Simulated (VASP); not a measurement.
BAs: single point with LDA

BAs:

```xyz
32
Lattice="-4.8093 4.8093 -4.8093 4.8093 4.8093 4.8093 4.8093 -4.8093 -4.8093" Properties=species:S:1:pos:R:3 pbc="T T T"
B     3.6070   -3.6070   -3.6070
B     3.6070   -1.2023   -1.2023
B     3.6070    1.2023    1.2023
B     3.6070    3.6070    3.6070
B     1.2023   -1.2023   -3.6070
B     1.2023    1.2023   -1.2023
B     1.2023    3.6070    1.2023
B     6.0117    1.2023   -1.2023
B    -1.2023    1.2023   -3.6070
B    -1.2023    3.6070   -1.2023
B     3.6070    1.2023   -3.6070
B     3.6070    3.6070   -1.2023
B    -3.6070    3.6070   -3.6070
B     1.2023    1.2023   -6.0117
B     1.2023    3.6070   -3.6070
B     1.2023    6.0117   -1.2023
As    0.0000    0.0000    0.0000
As    4.8093   -2.4047   -2.4047
As    4.8093    0.0000    0.0000
As    4.8093    2.4047    2.4047
As    2.4047   -2.4047   -4.8093
As    2.4047    0.0000   -2.4047
As    2.4047    2.4047    0.0000
As    2.4047    4.8093    2.4047
As    0.0000    0.0000   -4.8093
As    0.0000    2.4047   -2.4047
As    0.0000    4.8093    0.0000
As    4.8093    2.4047   -2.4047
As   -2.4047    2.4047   -4.8093
As   -2.4047    4.8093   -2.4047
As    2.4047    2.4047   -4.8093
As    2.4047    4.8093   -2.4047
```

| Quantity | Value |
| --- | --- |
| Program | VASP 6.6.1 |
| Task | single point |
| Functional | LDA |
| Potentials or basis | VASP PAW LDA potentials, release 64 (B, As) |
| Cutoff | 500 eV |
| k mesh | 1 × 1 × 1, shifted |
| Occupations | gaussian, width 0.01 eV |
| Spin | no spin polarisation |
| Dipole correction | no |
| Further INCAR settings | LREAL = Auto; ALGO = Normal; EDIFF = 1e-06; NBANDS = 86 |

| Property | Result |
| --- | --- |
| Pressure | -5.6 GPa |
| Band gap on the k mesh | 3.44 eV |

Levels at points of the mesh, in eV from the valence-band top:
```csv
k point,band 62,band 63,band 64,band 65,band 66,band 67
"(0.25, 0.25, 0.25)",0.00,0.00,0.00,3.44,3.44,3.44
```

It took 120 s on 1 thread of Intel Xeon 8481C, with other jobs on the host, peak memory 0.39 GiB.

Caveat: the k points lie up to 0.92 Å⁻¹ apart; a shifted mesh leaves out Γ, where band edges can lie. A k mesh can miss the band edges.
